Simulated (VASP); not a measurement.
# Au: single point with PBE

Au:

```
Au
1.0
     2.97184    0.07134   -0.00039
    -1.42625    2.46761    0.00013
     0.00071   -0.00003    4.85088
Au
2
Direct
  0.32114 0.66056 0.75000
  0.67886 0.33944 0.25000
```

```json
{
 "Program": "VASP 6.6.1",
 "Task": "single point",
 "Functional": "PBE",
 "Potentials or basis": "VASP PAW PBE potentials, release 64 (Au)",
 "Cutoff": "520 eV",
 "k mesh": "12 × 12 × 8",
 "Occupations": "gaussian, width 0.15 eV",
 "Spin": "no spin polarisation"
}
```

```yaml
Pressure: -0.2 GPa
Band_gap_on_the_k_mesh: zero (bands 11 and 12 overlap by 6.31 eV)
```

Levels at points of the mesh, in eV from the Fermi level:
| k point | band 9 | band 10 | band 11 | band 12 | band 13 | band 14 |
| --- | --- | --- | --- | --- | --- | --- |
| (0.00, 0.00, 0.00) | -3.31 | -2.20 | -2.13 | -0.81 | 2.55 | 14.21 |
| (0.50, 0.00, 0.00) | -1.89 | -1.79 | 0.15 | 0.94 | 5.49 | 6.56 |
| (0.00, 0.50, 0.00) | -1.91 | -1.76 | 0.39 | 1.60 | 5.80 | 7.18 |
| (0.50, 0.50, 0.00) | -1.91 | -1.76 | 0.39 | 1.60 | 5.79 | 7.18 |
| (0.00, 0.00, 0.50) | -2.70 | -2.70 | -2.48 | -2.48 | 10.54 | 10.54 |
| (0.50, 0.00, 0.50) | -1.89 | -1.89 | 0.17 | 0.17 | 3.25 | 3.25 |
| (0.00, 0.50, 0.50) | -1.79 | -1.79 | 0.74 | 0.74 | 3.83 | 3.83 |
| (0.50, 0.50, 0.50) | -1.79 | -1.79 | 0.74 | 0.74 | 3.83 | 3.83 |

Run time: 2.5 min on 1 thread of Intel(R) Xeon(R) Platinum 8488C (Sapphire Rapids), with other jobs on the host, peak memory 0.4 GiB.

Caveat: spin-orbit coupling is left out, which moves the levels of the heavy elements.
